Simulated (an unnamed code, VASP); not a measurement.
# Two plane-wave programs on CuO2

```xyz
6
Lattice="1.4126 -5.2107 0.0000 1.4126 5.2107 0.0000 0.0000 0.0000 4.3434" Properties=species:S:1:pos:R:3 pbc="T T T"
Cu    1.4126   -3.4677    1.0859
Cu    1.4126    3.4677    3.2576
O     1.4126    0.5366    1.0859
O     1.4126   -0.5366    3.2576
O     1.4126    3.0115    1.0859
O     1.4126   -3.0115    3.2576
```

Alike in both runs: task single point; functional PBE; dispersion D3(BJ); k mesh 6 × 6 × 4; occupations gaussian, width 0.1 eV; collinear spin; Hubbard terms Cu d U = 4.0 eV.

|  | VASP | unnamed code |
| --- | --- | --- |
| version | VASP 6.6.1 | unnamed code |
| potentials or method | VASP PAW PBE potentials, release 64 (Cu_sv_GW, O) | scalar-relativistic, plane waves, PAW |
| plane-wave cutoff (eV) | 820 | 420 |
| valence electrons in the cell | 62 | 62 |

|  | VASP | unnamed code | unnamed code less VASP |
| --- | --- | --- | --- |
| gap on the k mesh at the Fermi level (eV) | none | none | - |
| pressure (GPa) | -5.0 | -1.1 | +3.87 |
| traceless stress, the component that is largest in VASP (GPa) | 2.88 | 1.82 | -1.062 |
| rms of the force components (eV/Å) | 0.168 | 0.109 | -0.0591 |
| net moment per atom (μB) | 0.14 | 0.30 | +0.158 |
| size of the moment on the site where the two differ most (μB) | 0.02 | 0.46 | +0.434 |

The net moments are unlike, so the other rows may belong to different states. Site moments also hang on the region over which each program counts them. The programs project onto different local orbitals, so the same U acts differently, and such runs can settle in different states. Atom by atom the forces differ by 0.061 eV/Å (rms over components). A gap of «none» marks a metal or a gap that the smearing closes. The unnamed code's warnings: filled band counts differ across k points.

The k mesh is coarse, so the values compare programs but aren't converged.

Cost of the runs:

- unnamed code: 28 s of wall time on 2 threads of an Intel Xeon Platinum 8259CL (Skylake/Cascade Lake), started by `dft run input.yaml --threads 2 --pin off --max-ram 5120MiB --backend cpu --events-out ev --progress --plain --runs-dir out`.

Each time is that of a single run on a host shared with other jobs, which can slow it. A run may also have computed things that aren't shown. The unnamed code was a development build. These times show the scale of the cost.
